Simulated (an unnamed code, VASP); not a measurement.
## SnO2 in VASP and in the unnamed code

```
CELL_PARAMETERS angstrom
4.76058 0.00000 0.00000
0.00000 4.76058 0.00000
0.00000 0.00000 3.20008
ATOMIC_POSITIONS crystal
Sn 0.00000 0.00000 0.00000
Sn 0.50000 0.50000 0.50000
O 0.30588 0.30588 0.00000
O 0.19412 0.80588 0.50000
O 0.80588 0.19412 0.50000
O 0.69412 0.69412 0.00000
```

Alike in both runs: task single point; functional PBE; k mesh 6 × 6 × 8; occupations fermi-dirac, width 0.02 eV; non-collinear spin, spin-orbit coupling.

|  | VASP | unnamed code |
| --- | --- | --- |
| version | VASP 6.6.1 | unnamed code |
| potentials or method | VASP PAW PBE potentials, release 64 (Sn_d, O) | plane waves, PAW |
| plane-wave cutoff (eV) | 520 | 420 |
| valence electrons in the cell | 52 | 52 |

VASP gave:

```
pressure (GPa)                                                : 8.4
traceless stress, the component that is largest in VASP (GPa) : 1.32
rms of the force components (eV/Å)                            : 0.022
```

Q: Estimate the unnamed code's values.

A: Pressure (GPa): 7.7; traceless stress, the component that is largest in VASP (GPa): 1.11; rms of the force components (eV/Å): 0.014.

Atom by atom the forces differ by 0.008 eV/Å (rms over components).

Time and hardware:

|  | VASP | unnamed code |
| --- | --- | --- |
| wall time | not given | 63 s |
| run on | 1 core | 2 threads |
| processor | virtual AMD Turin | AMD EPYC 7R13 (Zen 3) |
| GPUs | none | 1 NVIDIA H100 GPU |
| launch command | `mpirun -np 1 vasp_ncl > vasp.out` | not recorded |

Each run was timed once on a host shared with other jobs, which can slow it. A run may also have computed things that aren't shown. The unnamed code was a development build.
